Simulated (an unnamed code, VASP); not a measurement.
# AlRu: VASP beside the unnamed code

```
Al Ru
1.0
     2.91681    0.00000    0.00000
     0.00000    2.91681    0.00000
     0.00000    0.00000    2.84202
Al Ru
1 1
Direct
  0.00000 0.00000 0.00000
  0.50000 0.50000 0.50000
```

Change from the starting cell: strain -0.025 along x and y, -0.050 along z, atoms carried along.

Alike in both runs: task single point; functional r2SCAN; k mesh 16 × 16 × 16; occupations gaussian, width 0.15 eV; no spin polarisation.

```csv
,VASP,unnamed code
version,VASP 6.6.1,unnamed code
potentials or method,"VASP PAW PBE potentials, release 64 (Al, Ru_pv)","scalar-relativistic, plane waves, PAW"
plane-wave cutoff (eV),520,500
valence electrons in the cell,17,19
```

```csv
,VASP,unnamed code,unnamed code less VASP
gap on the k mesh at the Fermi level (eV),none,none,-
pressure (GPa),25.6,25.2,-0.39
"traceless stress, the component that is largest in VASP (GPa)",4.35,4.33,-0.020
```

VASP's potentials were made for PBE, not for r2SCAN. A gap of «none» marks a metal or a gap that the smearing closes. VASP's potentials hold 17 valence electrons a cell and the unnamed code's 19, so a difference there can come from the potentials and not from the codes.

Time and hardware:

|  | VASP | unnamed code |
| --- | --- | --- |
| wall time | not given | 9.6 s |
| run on | 1 core | 1 thread |
| processor | Intel Xeon 6975P-C (Granite Rapids) | Intel Xeon 6975P-C (Granite Rapids) |
| launch command | `mpirun -np 1 vasp_std > vasp.out` | `dft run input.yaml --threads 1 --pin off --max-ram 2560MiB --backend cpu --events-out ev --progress --plain --runs-dir out` |

Each time is that of a single run on a shared host, so it is rough. A time includes anything else that the run computed. The unnamed code was a development build.
